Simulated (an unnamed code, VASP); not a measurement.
**ZrS2: VASP beside the unnamed code**

INCAR

```
SYSTEM = ZrS2
PREC = Accurate ; ENCUT = 500
EDIFF = 1E-6 ; ISMEAR = 0
SIGMA = 0.05 ; LREAL = .FALSE.
LASPH = .TRUE. ; NELM = 120
ALGO = Normal ; ISIF = 2
LWAVE = .FALSE. ; LCHARG = .FALSE.
GGA = PE ; IVDW = 12
NBANDS = 60 ; GGA_COMPAT = .FALSE.
```

File KPOINTS:

```
regular mesh
0
G
  7 5 2
  0 0 0
```

Contents of POSCAR:

```
ZrS2
1.0
    1.8177468622     -3.1484299206      0.0000000000
    0.0000000000      0.0000000000     -5.7220639572
   11.3609178887      5.5097523612      0.0000000000
Zr S
4 8
Direct
    0.4687500000      0.0000000000      0.1250000000
   -0.0937500000      0.0000000000      0.3750000000
    0.3437500000      0.0000000000      0.6250000000
   -0.2187500000      0.0000000000      0.8750000000
    0.2604166667      0.7447813549      0.9583333333
   -0.0520833333      0.7447813549      0.2083333333
    0.3854166667      0.7447813549      0.4583333333
   -0.1770833333      0.7447813549      0.7083333333
    0.9895833333      0.2552186451      0.0416666667
    0.4270833333      0.2552186451      0.2916666667
   -0.1354166667      0.2552186451      0.5416666667
    0.3020833333      0.2552186451      0.7916666667
```

Input for the unnamed code:

```yaml
crystal:
  lattice:
    - [1.8177468622, -3.1484299206, 0.0]
    - [0.0, 0.0, -5.7220639572]
    - [11.3609178887, 5.5097523612, 0.0]
  atoms:
    - { symbol: Zr, position: [0.46875, 0.0, 0.125] }
    - { symbol: Zr, position: [-0.09375, 0.0, 0.375] }
    - { symbol: Zr, position: [0.34375, 0.0, 0.625] }
    - { symbol: Zr, position: [-0.21875, 0.0, 0.875] }
    - { symbol: S, position: [0.2604166667, 0.7447813549, 0.9583333333] }
    - { symbol: S, position: [-0.0520833333, 0.7447813549, 0.2083333333] }
    - { symbol: S, position: [0.3854166667, 0.7447813549, 0.4583333333] }
    - { symbol: S, position: [-0.1770833333, 0.7447813549, 0.7083333333] }
    - { symbol: S, position: [0.9895833333, 0.2552186451, 0.0416666667] }
    - { symbol: S, position: [0.4270833333, 0.2552186451, 0.2916666667] }
    - { symbol: S, position: [-0.1354166667, 0.2552186451, 0.5416666667] }
    - { symbol: S, position: [0.3020833333, 0.2552186451, 0.7916666667] }
basis:
  ecutwfc: 420
kpoints:
  mp_grid: { grid: [7, 5, 2] }
hamiltonian:
  xc: pbe
  dispersion: d3bj
scf:
  occupations: { method: gaussian, width: 0.05 }
output:
  forces: true
  stress: true
  eigenvalues: true
```

Alike in both runs: task single point; functional PBE; dispersion D3(BJ); k mesh 7 × 5 × 2; occupations gaussian, width 0.05 eV; no spin polarisation.

|  | VASP | unnamed code |
| --- | --- | --- |
| version | VASP 6.6.1 | unnamed code |
| potentials or method | VASP PAW PBE potentials, release 64 (Zr_sv, S) | scalar-relativistic, plane waves, PAW |
| plane-wave cutoff (eV) | 500 | 420 |
| valence electrons in the cell | 96 | 96 |

```csv
,VASP,unnamed code,unnamed code less VASP
gap on the k mesh at the Fermi level (eV),0.45,0.45,-0.004
least direct gap on the mesh (eV),0.74,0.74,0.000
pressure (GPa),-0.3,-0.3,+0.03
"traceless stress, the component that is largest in VASP (GPa)",2.14,2.15,+0.003
rms of the force components (eV/Å),0.311,0.311,+0.0001
```

Atom by atom the forces differ by 0.003 eV/Å (rms over components).

How long it took:

|  | VASP | unnamed code |
| --- | --- | --- |
| wall time | not given | 16 s |
| run on | 1 core | 2 threads |
| processor | Intel Xeon 8259CL | Arm Neoverse V2 |
| launch command | `mpirun -np 1 vasp_std > vasp.out` | `dft run input.yaml --threads 2 --pin off --max-ram 4096MiB --backend cpu --events-out ev --progress --plain --runs-dir out` |

Each run was timed once on a shared host, so it is rough. A time includes anything else that the run computed. The unnamed code was a development build. These times show the scale of the cost.
